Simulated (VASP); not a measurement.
# TePtSe3 (Pm-3m) in VASP: further runs

TePtSe3 is run at these levels: PBE; tasks: single point.

Everything below comes from runs of VASP 6.6.1. Logs are shortened: lines on timing, memory, paths and dates and some standing lists are left out, and cuts for length are marked.

## Step 1: The cell of the first run

Symmetry: Pm-3m, No. 221, cubic system. The conventional cell has a = 4.961 Å, b = 4.961 Å, c = 4.961 Å, α = 90.00°, β = 90.00°, γ = 90.00°. Te (site symmetry m-3m) has 12 Se at 3.51 Å and 8 Pt at 4.30 Å within 4.6 Å. Within 3.3 Å of Pt (site symmetry m-3m) lie 6 Se at 2.48 Å. Within 3.3 Å of Se (site symmetry 4/mmm) lie 2 Pt at 2.48 Å.

The cell was generated, and may not be a known phase.

## Step 2: Single point, PBE, collinear spin

Contents of INCAR:

```
ALGO = Normal ; EDIFF = 1E-6
ENCUT = 500 ; GGA = PE
GGA_COMPAT = False ; ISIF = 2
ISMEAR = 0 ; ISPIN = 2
LASPH = True ; LCHARG = False
LMAXMIX = 4 ; LORBIT = 11
LREAL = False ; LWAVE = False
MAGMOM = 0 1 0 0 0 ; NBANDS = 29
NELM = 200 ; PREC = Accurate
SIGMA = 0.1
```

Contents of KPOINTS:

```
k-points
0
Gamma
  4 4 4
```

Contents of POSCAR:

```
TePtSe3
1.0
    4.9614829269      0.0000000000      0.0000000000
    0.0000000000      4.9614829269      0.0000000000
    0.0000000000      0.0000000000      4.9614829269
Te Pt Se
1 1 3
Direct
    0.5000000000      0.5000000000      0.5000000000
    0.0000000000      0.0000000000      0.0000000000
    0.5000000000      0.0000000000      0.0000000000
    0.0000000000      0.5000000000      0.0000000000
    0.0000000000      0.0000000000      0.5000000000
```

Potentials or basis: VASP PAW PBE potentials, release 64 (Te, Pt, Se).

Command:

```console
> cat potpaw_PBE.64/Te/POTCAR potpaw_PBE.64/Pt/POTCAR potpaw_PBE.64/Se/POTCAR > POTCAR
> mpirun -np 1 vasp_std > vasp.out
```

OUTCAR:

```text
EDIFF = 1E-6
   ENCUT = 500
   GGA = PE
   ISIF = 2
   ISMEAR = 0
   ISPIN = 2
   LASPH = True
   LORBIT = 11
   LREAL = False
   NELM = 200
   PREC = Accurate

 ion  position               nearest neighbor table
   1  0.500  0.500  0.500-
   2  0.000  0.000  0.000-   3 2.48   4 2.48   5 2.48   5 2.48   4 2.48   3 2.48
   3  0.500  0.000  0.000-   2 2.48   2 2.48
   4  0.000  0.500  0.000-   2 2.48   2 2.48
   5  0.000  0.000  0.500-   2 2.48   2 2.48

  LATTYP: Found a simple cubic cell.
 ALAT       =     4.9614829269

  Lattice vectors:

 A1 = (   4.9614829269,   0.0000000000,   0.0000000000)
 A2 = (   0.0000000000,   4.9614829269,   0.0000000000)
 A3 = (   0.0000000000,   0.0000000000,   4.9614829269)

Analysis of symmetry for initial positions (statically):
=====================================================================
 Subroutine PRICEL returns:
 Original cell was already a primitive cell.

 Routine SETGRP: Setting up the symmetry group for a
 simple cubic supercell.

 Subroutine GETGRP returns: Found 48 space group operations
 (whereof 48 operations were pure point group operations)
 out of a pool of 48 trial point group operations.

The static configuration has the point symmetry O_h .

Analysis of symmetry for dynamics (positions and initial velocities):
=====================================================================
 Subroutine PRICEL returns:
 Original cell was already a primitive cell.

 Routine SETGRP: Setting up the symmetry group for a
 simple cubic supercell.

 Subroutine GETGRP returns: Found 48 space group operations
 (whereof 48 operations were pure point group operations)
 out of a pool of 48 trial point group operations.

The dynamic configuration has the point symmetry O_h .

Analysis of structural, dynamic, and magnetic symmetry:
=====================================================================
 Subroutine PRICEL returns:
 Original cell was already a primitive cell.

 Routine SETGRP: Setting up the symmetry group for a
 simple cubic supercell.

 Subroutine GETGRP returns: Found 48 space group operations
 (whereof 48 operations were pure point group operations)
 out of a pool of 48 trial point group operations.

The overall configuration has the point symmetry O_h .

 Subroutine INISYM returns: Found 48 space group operations
 (whereof 48 operations are pure point group operations),
 and found     1 'primitive' translations

[... 113 lines left out ...]
   IVDW    =     0    specifies the selected vdW correction
   LEPSILON=     F    determine dielectric tensor
   LRPA    =     F    only Hartree local field effects (RPA)
 spin polarized calculation
 Gauss-broadening in eV      SIGMA  =   0.10
  energy-cutoff  :      500.00
  volume of cell :      122.13
 maximum number of plane-waves:      3136
   NGX = 19   NGY = 19   NGZ = 19

 number of electron      34.0000001 magnetization      -0.0091945

 number of electron      34.0000001 magnetization       0.0001351

 Free energy of the ion-electron system (eV)
  ---------------------------------------------------
  ext. energy  EPLUGINS =         0.00000000
  ---------------------------------------------------
  free energy    TOTEN  =       -18.10880367 eV

  energy without entropy =      -18.08485484  energy(sigma->0) =      -18.09682926

 E-fermi :   4.7585     XC(G=0):  -9.9868

 val. band max:        4.7522581841   @ k =   0.5000   0.2500   0.0000
 cond. band min:       5.1265661706   @ k =   0.5000   0.2500   0.0000
 fundamental gap:      0.3743079864
 Fermi energy:         4.7585106520

 spin component 1

 k-point     1 :       0.0000    0.0000    0.0000
  band No.  band energies     occupation
      1      -9.4105      1.00000
      2      -7.6692      1.00000
      3      -7.6692      1.00000
      4      -5.3814      1.00000
      5       0.2174      1.00000
      6       0.2174      1.00000
[... 309 lines left out ...]
     28      13.4674      0.00000
     29      14.2868      0.00000
 Fermi energy:         4.7585106520

 spin component 2

 k-point     1 :       0.0000    0.0000    0.0000
  band No.  band energies     occupation
      1      -9.4105      1.00000
      2      -7.6692      1.00000
      3      -7.6692      1.00000
      4      -5.3815      1.00000
      5       0.2174      1.00000
      6       0.2174      1.00000
[... 309 lines left out ...]
     28      13.4674      0.00000
     29      14.2869      0.00000

------------------------ aborting loop because EDIFF is reached ----------------------------------------

  FORCE on cell =-STRESS in cart. coord.  units (eV):
  Direction    XX          YY          ZZ          XY          YZ          ZX
  --------------------------------------------------------------------------------------
  -------------------------------------------------------------------------------------
  Total       -0.0170818     -0.0170818     -0.0170818      0.0000000      0.0000000     -0.0000000
  in kB       -0.2240832     -0.2240832     -0.2240832      0.0000000      0.0000000     -0.0000000
  external PRESSURE =      -0.2240832 kB  Pullay stress =       0.0000000 kB

 VOLUME and BASIS-vectors are now :
 -----------------------------------------------------------------------------
  energy-cutoff  :      500.00
  volume of cell :      122.13
      direct lattice vectors                 reciprocal lattice vectors
     4.961482927  0.000000000  0.000000000     0.201552644  0.000000000  0.000000000
     0.000000000  4.961482927  0.000000000     0.000000000  0.201552644  0.000000000
     0.000000000  0.000000000  4.961482927     0.000000000  0.000000000  0.201552644

 POSITION                                       TOTAL-FORCE (eV/Angst)
 -----------------------------------------------------------------------------------
      2.48074      2.48074      2.48074         0.000000      0.000000      0.000000
      0.00000      0.00000      0.00000         0.000000      0.000000      0.000000
      2.48074      0.00000      0.00000         0.000000      0.000000      0.000000
      0.00000      2.48074      0.00000         0.000000      0.000000      0.000000
      0.00000      0.00000      2.48074         0.000000      0.000000      0.000000
 -----------------------------------------------------------------------------------
    total drift:                                0.000000      0.000000     -0.000000

  FREE ENERGIE OF THE ION-ELECTRON SYSTEM (eV)
  ---------------------------------------------------
  free  energy   TOTEN  =       -18.1088036716 eV

  energy  without entropy=      -18.0848548440  energy(sigma->0) =      -18.09682926

 total charge

# of ion       s       p       d       tot
------------------------------------------
    1        1.449   1.612   0.025   3.086
    2        0.688   0.572   8.166   9.425
    3        1.498   2.173   0.054   3.726
    4        1.498   2.173   0.054   3.726
    5        1.498   2.173   0.054   3.726
--------------------------------------------------
tot          6.632   8.704   8.353  23.689

 magnetization (x)

# of ion       s       p       d       tot
------------------------------------------
    1       -0.000  -0.000  -0.000  -0.000
    2       -0.000  -0.000   0.000   0.000
    3        0.000   0.000   0.000   0.000
    4        0.000   0.000   0.000   0.000
    5        0.000   0.000   0.000   0.000
--------------------------------------------------
tot          0.000   0.000   0.000   0.000
```

OSZICAR:

```text
N       E                     dE             d eps       ncg     rms          rms(c)
DAV:   1     0.164067440585E+03    0.16407E+03   -0.13501E+04  1160   0.958E+02
DAV:   2    -0.882255950841E+01   -0.17289E+03   -0.16417E+03  1434   0.185E+02
DAV:   3    -0.188566823844E+02   -0.10034E+02   -0.98592E+01  1417   0.441E+01
DAV:   4    -0.189632650524E+02   -0.10658E+00   -0.10650E+00  1373   0.523E+00
DAV:   5    -0.189649909637E+02   -0.17259E-02   -0.17259E-02  1377   0.644E-01    0.152E+01
DAV:   6    -0.184341109822E+02    0.53088E+00   -0.43005E+00  1252   0.162E+01    0.112E+01
DAV:   7    -0.181228101938E+02    0.31130E+00   -0.93425E-01  1310   0.834E+00    0.541E+00
DAV:   8    -0.181201929807E+02    0.26172E-02   -0.15130E-01  1256   0.167E+00    0.229E+00
DAV:   9    -0.181102325218E+02    0.99605E-02   -0.15074E-02  1264   0.668E-01    0.575E-01
DAV:  10    -0.181091067182E+02    0.11258E-02   -0.80315E-03  1310   0.740E-01    0.331E-01
DAV:  11    -0.181088206574E+02    0.28606E-03   -0.14978E-03  1306   0.254E-01    0.690E-02
DAV:  12    -0.181088024212E+02    0.18236E-04   -0.10998E-04  1307   0.621E-02    0.443E-02
DAV:  13    -0.181088044392E+02   -0.20180E-05   -0.99493E-06  1361   0.143E-02    0.303E-02
DAV:  14    -0.181088036716E+02    0.76761E-06   -0.71684E-07   798   0.602E-03
   1 F= -.18108804E+02 E0= -.18096829E+02  d E =-.239488E-01  mag=    -0.0001
```

Wall time 69 s (1 thread of Intel Xeon 8481C, shared host); peak memory 0.27 GiB.

Results:

* Free energy: -18.1088 eV
* Pressure: 0.0 GPa
* Band gap on the k mesh: zero (filled and empty bands overlap)
* Net moment: 0.00 μB per cell
* Valence electrons inside the program's atomic spheres: Te 3.09; Pt 9.43; Se 3.73

Caveat: spin-orbit coupling is left out, which moves the levels of the heavy elements.

## Step 3: Single point, PBE, collinear spin

This run uses another cell than the first one, of 28.99 Å³/atom.

Contents of INCAR:

```
SYSTEM = TePtSe3
ALGO = Normal
EDIFF = 1E-6
ENCUT = 500
GGA = PE
GGA_COMPAT = .FALSE.
ISIF = 2
ISMEAR = 0
ISPIN = 2
LASPH = .TRUE.
LCHARG = .FALSE.
LMAXMIX = 4
LORBIT = 11
LREAL = .FALSE.
LWAVE = .FALSE.
MAGMOM = 0 1 0 0 0
NBANDS = 29
NELM = 200
PREC = Accurate
SIGMA = 0.1
```

Contents of KPOINTS:

```
k-points
0
G
  4 4 4
  0 0 0
```

Edit POSCAR of step 2 so:

```diff
@@ -2,5 +2,5 @@
 1.0
-    4.9614829269      0.0000000000      0.0000000000
-    0.0000000000      4.9614829269      0.0000000000
-    0.0000000000      0.0000000000      4.9614829269
+    5.2531949000      0.0000000000      0.0000000000
+    0.0000000000      5.2531949000      0.0000000000
+    0.0000000000      0.0000000000      5.2531949000
 Te Pt Se
```

Potentials or basis: VASP PAW PBE potentials, release 64 (Te, Pt, Se).

Command:

```console
> cat potpaw_PBE.64/Te/POTCAR potpaw_PBE.64/Pt/POTCAR potpaw_PBE.64/Se/POTCAR > POTCAR
> mpirun -np 1 vasp_std > vasp.out
```

OUTCAR:

```text
SYSTEM = TePtSe3
   EDIFF = 1E-6
   ENCUT = 500
   GGA = PE
   ISIF = 2
   ISMEAR = 0
   ISPIN = 2
   LASPH = .TRUE.
   LORBIT = 11
   LREAL = .FALSE.
   NELM = 200
   PREC = Accurate

 ion  position               nearest neighbor table
   1  0.500  0.500  0.500-
   2  0.000  0.000  0.000-   3 2.63   4 2.63   5 2.63   5 2.63   4 2.63   3 2.63
   3  0.500  0.000  0.000-   2 2.63   2 2.63
   4  0.000  0.500  0.000-   2 2.63   2 2.63
   5  0.000  0.000  0.500-   2 2.63   2 2.63

  LATTYP: Found a simple cubic cell.
 ALAT       =     5.2531949000

  Lattice vectors:

 A1 = (   5.2531949000,   0.0000000000,   0.0000000000)
 A2 = (   0.0000000000,   5.2531949000,   0.0000000000)
 A3 = (   0.0000000000,   0.0000000000,   5.2531949000)

Analysis of symmetry for initial positions (statically):
=====================================================================
 Subroutine PRICEL returns:
 Original cell was already a primitive cell.

 Routine SETGRP: Setting up the symmetry group for a
 simple cubic supercell.

 Subroutine GETGRP returns: Found 48 space group operations
 (whereof 48 operations were pure point group operations)
 out of a pool of 48 trial point group operations.

The static configuration has the point symmetry O_h .

Analysis of symmetry for dynamics (positions and initial velocities):
=====================================================================
 Subroutine PRICEL returns:
 Original cell was already a primitive cell.

 Routine SETGRP: Setting up the symmetry group for a
 simple cubic supercell.

 Subroutine GETGRP returns: Found 48 space group operations
 (whereof 48 operations were pure point group operations)
 out of a pool of 48 trial point group operations.

The dynamic configuration has the point symmetry O_h .

Analysis of structural, dynamic, and magnetic symmetry:
=====================================================================
 Subroutine PRICEL returns:
 Original cell was already a primitive cell.
[... 154 lines left out ...]
 fundamental gap:      0.2224422109
 Fermi energy:         2.9582362616

 spin component 1

 k-point     1 :       0.0000    0.0000    0.0000
  band No.  band energies     occupation
      1     -10.2234      1.00000
      2      -9.0095      1.00000
      3      -9.0095      1.00000
      4      -7.0982      1.00000
      5      -0.7023      1.00000
      6      -0.7023      1.00000
[... 309 lines left out ...]
     28      11.3568      0.00000
     29      12.3146      0.00000
 Fermi energy:         2.9582362616

 spin component 2

 k-point     1 :       0.0000    0.0000    0.0000
  band No.  band energies     occupation
      1     -10.2234      1.00000
      2      -9.0095      1.00000
      3      -9.0095      1.00000
      4      -7.0982      1.00000
      5      -0.7023      1.00000
      6      -0.7023      1.00000
[... 309 lines left out ...]
     28      11.3568      0.00000
     29      12.3172      0.00000

------------------------ aborting loop because EDIFF is reached ----------------------------------------

  FORCE on cell =-STRESS in cart. coord.  units (eV):
  Direction    XX          YY          ZZ          XY          YZ          ZX
  --------------------------------------------------------------------------------------
  -------------------------------------------------------------------------------------
  Total       -7.7214659     -7.7214659     -7.7214659      0.0000000     -0.0000000     -0.0000000
  in kB      -85.3374771    -85.3374771    -85.3374771      0.0000000     -0.0000000     -0.0000000
  external PRESSURE =     -85.3374771 kB  Pullay stress =       0.0000000 kB

 VOLUME and BASIS-vectors are now :
 -----------------------------------------------------------------------------
  energy-cutoff  :      500.00
  volume of cell :      144.97
      direct lattice vectors                 reciprocal lattice vectors
     5.253194900  0.000000000  0.000000000     0.190360346  0.000000000  0.000000000
     0.000000000  5.253194900  0.000000000     0.000000000  0.190360346  0.000000000
     0.000000000  0.000000000  5.253194900     0.000000000  0.000000000  0.190360346

 POSITION                                       TOTAL-FORCE (eV/Angst)
 -----------------------------------------------------------------------------------
      2.62660      2.62660      2.62660         0.000000      0.000000      0.000000
      0.00000      0.00000      0.00000         0.000000      0.000000      0.000000
      2.62660      0.00000      0.00000         0.000000      0.000000      0.000000
      0.00000      2.62660      0.00000         0.000000      0.000000      0.000000
      0.00000      0.00000      2.62660         0.000000      0.000000      0.000000
 -----------------------------------------------------------------------------------
    total drift:                                0.000000      0.000000     -0.000000

  FREE ENERGIE OF THE ION-ELECTRON SYSTEM (eV)
  ---------------------------------------------------
  free  energy   TOTEN  =       -17.3849508253 eV

  energy  without entropy=      -17.3600073789  energy(sigma->0) =      -17.37247910

 total charge

# of ion       s       p       d       tot
------------------------------------------
    1        1.445   1.614   0.014   3.073
    2        0.610   0.402   8.048   9.061
    3        1.499   2.108   0.033   3.640
    4        1.499   2.108   0.033   3.640
    5        1.499   2.108   0.033   3.640
--------------------------------------------------
tot          6.553   8.340   8.160  23.053

 magnetization (x)

# of ion       s       p       d       tot
------------------------------------------
    1       -0.000  -0.000  -0.000  -0.000
    2        0.000   0.000   0.000   0.000
    3        0.000  -0.000   0.000  -0.000
    4        0.000  -0.000   0.000  -0.000
    5        0.000  -0.000   0.000  -0.000
--------------------------------------------------
tot          0.000  -0.000   0.000   0.000
```

stdout:

```text
POSCAR found type information on POSCAR TePtSe
 POSCAR found :  3 types and       5 ions
 scaLAPACK will be used
 LDA part: xc-table for (Slater+PW92), standard interpolation
 POSCAR, INCAR and KPOINTS ok, starting setup
 FFT: planning ... GRIDC
 FFT: planning ... GRID_SOFT
 FFT: planning ... GRID
 WAVECAR not read
 entering main loop
```

It took 62 s on 1 thread of Intel Xeon 8481C, shared host; peak memory 0.31 GiB.

Results:

```yaml
Free_energy: -17.3850 eV
Pressure: -8.5 GPa
Band_gap_on_the_k_mesh: zero (filled and empty bands overlap)
Net_moment: 0.00 μB per cell
Valence_electrons_inside_the_program's_atomic_spheres: Te 3.07; Pt 9.06; Se 3.64
```

Levels at points of the mesh, in eV from the Fermi level:
Spin up:
| k point | band 13 | band 14 | band 15 | band 16 | band 17 | band 18 | band 19 | band 20 | band 21 | band 22 |
| --- | --- | --- | --- | --- | --- | --- | --- | --- | --- | --- |
| (0.00, 0.00, 0.00) | -1.18 | -1.18 | -1.18 | -0.73 | -0.73 | -0.73 | 1.00 | 1.07 | 1.07 | 1.07 |
| (0.50, 0.00, 0.00) | -1.22 | -1.22 | -1.16 | -1.13 | -0.56 | -0.48 | -0.48 | 0.70 | 0.70 | 5.81 |
| (0.50, 0.50, 0.00) | -1.47 | -0.96 | -0.52 | -0.20 | -0.20 | 0.33 | 0.71 | 0.71 | 3.45 | 6.82 |
| (0.50, 0.50, 0.50) | -1.62 | 0.37 | 0.37 | 0.37 | 1.39 | 1.39 | 1.39 | 3.47 | 3.47 | 5.51 |
Spin down:
| k point | band 15 | band 16 | band 17 | band 18 | band 19 | band 20 |
| --- | --- | --- | --- | --- | --- | --- |
| (0.00, 0.00, 0.00) | -1.18 | -0.73 | -0.73 | -0.73 | 1.00 | 1.07 |
| (0.50, 0.00, 0.00) | -1.16 | -1.13 | -0.55 | -0.48 | -0.48 | 0.70 |
| (0.50, 0.50, 0.00) | -0.52 | -0.20 | -0.20 | 0.33 | 0.71 | 0.71 |
| (0.50, 0.50, 0.50) | 0.37 | 0.37 | 1.39 | 1.39 | 1.39 | 3.47 |

Caveat: the cell stands under tension; spin-orbit coupling is left out, which moves the levels of the heavy elements.

The gap in the log of VASP goes by the Fermi energy; the results here count the filled bands.